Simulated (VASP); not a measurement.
# LiGeH3 (Pm-3m) in VASP: single point with PBE

Aim: the single point of LiGeH3 with PBE.

Program: VASP 6.6.1. These are calculated values, not measurements. Logs are shortened: lines on timing, memory, paths and dates and some standing lists are left out, and cuts for length are marked.

**1. The cell of the first run**

It takes space group Pm-3m (No. 221, cubic). Conventional cell: a = 3.836 Å, b = 3.836 Å, c = 3.836 Å, α = 90.00°, β = 90.00°, γ = 90.00°. Li (site symmetry m-3m) has 12 H at 2.71 Å and 8 Ge at 3.32 Å within 3.6 Å. Ge (site symmetry m-3m) has 6 H at 1.92 Å within 2.5 Å. Within 2.5 Å of H (site symmetry 4/mmm) lie 2 Ge at 1.92 Å.

**2. Single point, PBE**

File INCAR:

```
SYSTEM = LiGeH3
PREC = Accurate ; ENCUT = 750
EDIFF = 1E-6 ; ISMEAR = 0
SIGMA = 0.1 ; LREAL = .FALSE.
LASPH = .TRUE. ; NELM = 120
ALGO = Normal ; ISIF = 2
LWAVE = .FALSE. ; LCHARG = .TRUE.
GGA = PE ; LELF = .TRUE.
LVHAR = .TRUE. ; NBANDS = 18
GGA_COMPAT = .FALSE.
```

File KPOINTS:

```
regular mesh
0
G
  10 10 10
  0 0 0
```

File POSCAR:

```
LiGeH3
1.0
    3.8355403908      0.0000000000      0.0000000000
    0.0000000000      3.8355403908      0.0000000000
    0.0000000000      0.0000000000      3.8355403908
Li Ge H
1 1 3
Direct
    0.5000000000      0.5000000000      0.5000000000
    0.0000000000      0.0000000000      0.0000000000
    0.5000000000      0.0000000000      0.0000000000
    0.0000000000      0.5000000000      0.0000000000
    0.0000000000      0.0000000000      0.5000000000
```

Potentials or basis: VASP PAW PBE potentials, release 64 (Li_sv, Ge_d, H).

On the command line:

```bash
$ cat potpaw_PBE.64/Li_sv/POTCAR potpaw_PBE.64/Ge_d/POTCAR potpaw_PBE.64/H/POTCAR > POTCAR
$ mpirun -np 1 vasp_std > vasp.out
```

OUTCAR:

```text
SYSTEM = LiGeH3
   PREC = Accurate
   ENCUT = 750
   EDIFF = 1E-6
   ISMEAR = 0
   LREAL = .FALSE.
   LASPH = .TRUE.
   NELM = 120
   ISIF = 2
   GGA = PE

 ion  position               nearest neighbor table
   1  0.500  0.500  0.500-
   2  0.000  0.000  0.000-
   3  0.500  0.000  0.000-
   4  0.000  0.500  0.000-
   5  0.000  0.000  0.500-

  LATTYP: Found a simple cubic cell.
 ALAT       =     3.8355403908

  Lattice vectors:

 A1 = (   3.8355403908,   0.0000000000,   0.0000000000)
 A2 = (   0.0000000000,   3.8355403908,   0.0000000000)
 A3 = (   0.0000000000,   0.0000000000,   3.8355403908)

Analysis of symmetry for initial positions (statically):
=====================================================================
 Subroutine PRICEL returns:
 Original cell was already a primitive cell.

 Routine SETGRP: Setting up the symmetry group for a
 simple cubic supercell.

 Subroutine GETGRP returns: Found 48 space group operations
 (whereof 48 operations were pure point group operations)
 out of a pool of 48 trial point group operations.

The static configuration has the point symmetry O_h .

Analysis of symmetry for dynamics (positions and initial velocities):
=====================================================================
 Subroutine PRICEL returns:
 Original cell was already a primitive cell.

 Routine SETGRP: Setting up the symmetry group for a
 simple cubic supercell.

 Subroutine GETGRP returns: Found 48 space group operations
 (whereof 48 operations were pure point group operations)
 out of a pool of 48 trial point group operations.

The dynamic configuration has the point symmetry O_h .

 Subroutine INISYM returns: Found 48 space group operations
 (whereof 48 operations are pure point group operations),
 and found     1 'primitive' translations

----------------------------------------------------------------------------------------

                                     Primitive cell

  volume of cell :      56.4261

  direct lattice vectors                    reciprocal lattice vectors
     3.835540391  0.000000000  0.000000000     0.260719455  0.000000000  0.000000000
     0.000000000  3.835540391  0.000000000     0.000000000  0.260719455  0.000000000
     0.000000000  0.000000000  3.835540391     0.000000000  0.000000000  0.260719455

  length of vectors
     3.835540391  3.835540391  3.835540391     0.260719455  0.260719455  0.260719455

  position of ions in fractional coordinates (direct lattice)
     0.500000000  0.500000000  0.500000000
     0.000000000  0.000000000  0.000000000
     0.500000000  0.000000000  0.000000000
     0.000000000  0.500000000  0.000000000
     0.000000000  0.000000000  0.500000000

  ion indices of the primitive-cell ions
   primitive index   ion index
                 1           1
                 2           2
                 3           3
                 4           4
                 5           5

----------------------------------------------------------------------------------------

 KPOINTS: regular mesh

Automatic generation of k-mesh.
 Grid dimensions read from file:
 generate k-points for:   10   10   10

 Generating k-lattice:

  Cartesian coordinates                     Fractional coordinates (reciprocal lattice)
     0.026071945  0.000000000  0.000000000     0.100000000  0.000000000  0.000000000
     0.000000000  0.026071945  0.000000000     0.000000000  0.100000000  0.000000000
     0.000000000  0.000000000  0.026071945     0.000000000  0.000000000  0.100000000

  Length of vectors
     0.026071945  0.026071945  0.026071945

  Shift w.r.t. Gamma in fractional coordinates (k-lattice)
     0.000000000  0.000000000  0.000000000

 Subroutine IBZKPT returns following result:
 ===========================================

 Found     56 irreducible k-points:

 Following reciprocal coordinates:
            Coordinates               Weight
  0.000000  0.000000  0.000000      1.000000
  0.100000  0.000000  0.000000      6.000000
  0.200000  0.000000  0.000000      6.000000
  0.300000  0.000000  0.000000      6.000000
  0.400000  0.000000  0.000000      6.000000
  0.500000  0.000000  0.000000      3.000000
[... 16 lines left out ...]
  0.200000  0.100000  0.100000     24.000000
  0.300000  0.100000  0.100000     24.000000
 [... further k-points ...]
   k-points           NKPTS =     56   k-points in BZ     NKDIM =     56   number of bands    NBANDS=     18
   number of dos      NEDOS =    301   number of ions     NIONS =      5
   total plane-waves  NPLWV =  46656
   dimension x,y,z NGX =    36 NGY =   36 NGZ =   36
   dimension x,y,z NGXF=    72 NGYF=   72 NGZF=   72
   ions per type =               1   1   3
   NGX,Y,Z   is equivalent  to a cutoff of  15.60, 15.60, 15.60 a.u.
   NGXF,Y,Z  is equivalent  to a cutoff of  31.21, 31.21, 31.21 a.u.
 SYSTEM =  LiGeH3
   PREC   = accura    normal or accurate (medium, high low for compatibility)
   ISTART =      0    job   : 0-new  1-cont  2-samecut
   ICHARG =      2    charge: 1-file 2-atom 10-const
   ISPIN  =      1    spin polarized calculation?
   LNONCOLLINEAR =      F non collinear calculations
   LSORBIT =      F    spin-orbit coupling
   LASPH  =      T    aspherical Exc in radial PAW
   ENCUT  =  750.0 eV  55.12 Ry    7.42 a.u.   8.56  8.56  8.56*2*pi/ulx,y,z
   NELM   =    120;   NELMIN=  2; NELMDL= -5     # of ELM steps
   EDIFF  = 0.1E-05   stopping-criterion for ELM
   LREAL  =      F    real-space projection
   EDIFFG = 0.1E-04   stopping-criterion for IOM
   NSW    =      0    number of steps for IOM
   IBRION =     -1    ionic relax: 0-MD 1-quasi-New 2-CG
   NFREE  =      0    steps in history (QN), initial steepest desc. (CG)
   ISIF   =      2    stress and relaxation
   ISYM   =      2    0-nonsym 1-usesym 2-fastsym
   POTIM  = 0.5000    time-step for ionic-motion
   TEBEG  =    0.0;   TEEND  =   0.0 temperature during run
   PSTRESS=    0.0 pullay stress
   NELECT =      20.0000    total number of electrons
   NUPDOWN=      -1.0000    fix difference up-down
   EMIN   =  10.00;   EMAX   =-10.00  energy-range for DOS
   EFERMI =   0.00;   METHOD = LEGACY
   ISMEAR =     0;   SIGMA  =   0.10  broadening in eV -4-tet -1-fermi 0-gaus
   EFERMI_NEDOS =   21; number of points for ismear=-14 and -15
   IALGO  =     38    algorithm
   IMIX   =      4    mixing-type and parameters
     AMIX     =   0.40;   BMIX     =  1.00
     AMIX_MAG =   1.60;   BMIX_MAG =  1.00
  volume/ion in A,a.u.               =      11.29        76.16
  Fermi-wavevector in a.u.,A,eV,Ry     =   1.158577  2.189393 18.263112  1.342301
  Thomas-Fermi vector in A             =   2.295178
   LORBIT       =      0    0 simple, 1 ext, 2 COOP (PROOUT), +10 PAW based schemes
   GGA     = PE    functional components
   LHFCALC =     F    Hartree Fock is set to
   AEXX    =    0.0000 exact exchange contribution
   IVDW    =     0    specifies the selected vdW correction
   LEPSILON=     F    determine dielectric tensor
   LRPA    =     F    only Hartree local field effects (RPA)
 non-spin polarized calculation
 Gauss-broadening in eV      SIGMA  =   0.10
  energy-cutoff  :      750.00
  volume of cell :       56.43
 maximum number of plane-waves:      2666
 NGX is ok and might be reduce to    36

 number of electron      19.9999999 magnetization

 Free energy of the ion-electron system (eV)
  ---------------------------------------------------
  ext. energy  EPLUGINS =         0.00000000
  ---------------------------------------------------
  free energy    TOTEN  =       -15.37269120 eV

  energy without entropy =      -15.36840393  energy(sigma->0) =      -15.37054757

 E-fermi :   3.2526     XC(G=0):  -8.5485

 val. band max:        3.2436939403   @ k =   0.5000   0.1000   0.0000
 cond. band min:       3.2527546779   @ k =   0.4000   0.4000   0.0000
 fundamental gap:      0.0090607376
 Fermi energy:         3.2526417340

 k-point     1 :       0.0000    0.0000    0.0000
  band No.  band energies     occupation
      1     -45.6637      2.00000
      2     -21.6248      2.00000
      3     -21.6248      2.00000
      4     -21.5877      2.00000
      5     -21.5877      2.00000
      6     -21.5877      2.00000
[... 10 lines left out ...]
     17      11.4329      0.00000
     18      14.1185      0.00000

 k-point     2 :       0.1000    0.0000    0.0000
  band No.  band energies     occupation
      1     -45.6637      2.00000
      2     -21.6248      2.00000
      3     -21.6230      2.00000
      4     -21.5879      2.00000
      5     -21.5879      2.00000
      6     -21.5876      2.00000
[... 10 lines left out ...]
     17      11.9542      0.00000
     18      13.2273      0.00000

 k-point     3 :       0.2000    0.0000    0.0000
  band No.  band energies     occupation
      1     -45.6637      2.00000
      2     -21.6247      2.00000
      3     -21.6182      2.00000
      4     -21.5886      2.00000
      5     -21.5886      2.00000
      6     -21.5876      2.00000
[... 10 lines left out ...]
     17      12.0097      0.00000
     18      12.1540      0.00000

 k-point     4 :       0.3000    0.0000    0.0000
  band No.  band energies     occupation
      1     -45.6636      2.00000
      2     -21.6246      2.00000
      3     -21.6123      2.00000
      4     -21.5894      2.00000
      5     -21.5894      2.00000
      6     -21.5875      2.00000
[... 10 lines left out ...]
     17      11.0405      0.00000
     18      12.3506      0.00000

 k-point     5 :       0.4000    0.0000    0.0000
  band No.  band energies     occupation
      1     -45.6635      2.00000
      2     -21.6245      2.00000
      3     -21.6075      2.00000
      4     -21.5900      2.00000
      5     -21.5900      2.00000
      6     -21.5875      2.00000
[... 10 lines left out ...]
     17      10.4234      0.00000
     18      12.9275      0.00000

 k-point     6 :       0.5000    0.0000    0.0000
  band No.  band energies     occupation
      1     -45.6635      2.00000
      2     -21.6245      2.00000
      3     -21.6057      2.00000
      4     -21.5903      2.00000
      5     -21.5903      2.00000
      6     -21.5875      2.00000
[... 10 lines left out ...]
     17      10.4440      0.00000
     18      13.4741      0.00000

 k-point     7 :       0.1000    0.1000    0.0000
  band No.  band energies     occupation
      1     -45.6637      2.00000
      2     -21.6238      2.00000
      3     -21.6220      2.00000
      4     -21.5882      2.00000
      5     -21.5879      2.00000
      6     -21.5879      2.00000
[... 10 lines left out ...]
     17      11.7542      0.00000
     18      13.4109      0.00000

 k-point     8 :       0.2000    0.1000    0.0000
  band No.  band energies     occupation
      1     -45.6636      2.00000
      2     -21.6234      2.00000
      3     -21.6176      2.00000
      4     -21.5888      2.00000
      5     -21.5886      2.00000
      6     -21.5879      2.00000
[... 10 lines left out ...]
     17      11.5298      0.00000
     18      12.7976      0.00000
[... 229 lines left out ...]
     17      12.2272      0.00000
     18      12.5408      0.00000

 k-point    20 :       0.5000    0.4000    0.0000
  band No.  band energies     occupation
      1     -45.6632      2.00000
      2     -21.6155      2.00000
      3     -21.5969      2.00000
      4     -21.5929      2.00000
      5     -21.5901      2.00000
      6     -21.5898      2.00000
[... 10 lines left out ...]
     17      11.6722      0.00000
     18      12.4295      0.00000

 k-point    21 :       0.5000    0.5000    0.0000
  band No.  band energies     occupation
      1     -45.6632      2.00000
      2     -21.6150      2.00000
      3     -21.5955      2.00000
      4     -21.5932      2.00000
      5     -21.5900      2.00000
      6     -21.5900      2.00000
[... 10 lines left out ...]
     17      10.9277      0.00000
     18      13.6467      0.00000

 k-point    22 :       0.1000    0.1000    0.1000
  band No.  band energies     occupation
      1     -45.6637      2.00000
      2     -21.6220      2.00000
      3     -21.6220      2.00000
      4     -21.5882      2.00000
      5     -21.5881      2.00000
      6     -21.5881      2.00000
[... 10 lines left out ...]
     17      12.0628      0.00000
     18      13.5659      0.00000

 k-point    23 :       0.2000    0.1000    0.1000
  band No.  band energies     occupation
      1     -45.6636      2.00000
      2     -21.6219      2.00000
      3     -21.6172      2.00000
      4     -21.5888      2.00000
      5     -21.5888      2.00000
      6     -21.5881      2.00000
[... 10 lines left out ...]
     17      11.6145      0.00000
     18      13.0760      0.00000

 k-point    24 :       0.3000    0.1000    0.1000
  band No.  band energies     occupation
      1     -45.6635      2.00000
      2     -21.6218      2.00000
      3     -21.6113      2.00000
      4     -21.5896      2.00000
      5     -21.5896      2.00000
      6     -21.5880      2.00000
[... 10 lines left out ...]
     17      11.3046      0.00000
     18      12.3800      0.00000

 [... further k-points ...]

------------------------ aborting loop because EDIFF is reached ----------------------------------------

  FORCE on cell =-STRESS in cart. coord.  units (eV):
  Direction    XX          YY          ZZ          XY          YZ          ZX
  --------------------------------------------------------------------------------------
  -------------------------------------------------------------------------------------
  Total       -0.0144742     -0.0144742     -0.0144742     -0.0000000     -0.0000000      0.0000000
  in kB       -0.4109844     -0.4109844     -0.4109844     -0.0000000     -0.0000000      0.0000000
  external PRESSURE =      -0.4109844 kB  Pullay stress =       0.0000000 kB

 VOLUME and BASIS-vectors are now :
 -----------------------------------------------------------------------------
  energy-cutoff  :      750.00
  volume of cell :       56.43
      direct lattice vectors                 reciprocal lattice vectors
     3.835540391  0.000000000  0.000000000     0.260719455  0.000000000  0.000000000
     0.000000000  3.835540391  0.000000000     0.000000000  0.260719455  0.000000000
     0.000000000  0.000000000  3.835540391     0.000000000  0.000000000  0.260719455

 POSITION                                       TOTAL-FORCE (eV/Angst)
 -----------------------------------------------------------------------------------
      1.91777      1.91777      1.91777         0.000000      0.000000      0.000000
      0.00000      0.00000      0.00000         0.000000      0.000000      0.000000
      1.91777      0.00000      0.00000         0.000000      0.000000      0.000000
      0.00000      1.91777      0.00000         0.000000      0.000000      0.000000
      0.00000      0.00000      1.91777         0.000000      0.000000      0.000000
 -----------------------------------------------------------------------------------
    total drift:                                0.000000      0.000000     -0.000000

  FREE ENERGIE OF THE ION-ELECTRON SYSTEM (eV)
  ---------------------------------------------------
  free  energy   TOTEN  =       -15.3726912038 eV

  energy  without entropy=      -15.3684039276  energy(sigma->0) =      -15.37054757
```

It took 78 s on 1 thread of AMD EPYC (Zen 3), shared host; peak memory 0.23 GiB.

Results:

| Item | Value |
| --- | --- |
| Free energy | -15.3727 eV |
| Pressure | 0.0 GPa |
| Band gap on the k mesh | zero (bands 10 and 11 overlap by 1.02 eV) |

Levels at points of the mesh, in eV from the Fermi level:
```csv
k point,band 7,band 8,band 9,band 10,band 11,band 12,band 13,band 14
"(0.00, 0.00, 0.00)",-11.89,-2.81,-2.81,-0.36,-0.36,-0.36,1.58,7.93
"(0.50, 0.00, 0.00)",-10.80,-7.14,-2.49,0.65,0.65,1.27,3.44,4.78
"(0.50, 0.50, 0.00)",-9.45,-6.66,-6.66,0.18,0.32,1.39,4.41,4.41
"(0.50, 0.50, 0.50)",-7.64,-6.10,-6.10,-6.10,0.76,0.76,0.76,4.58
```
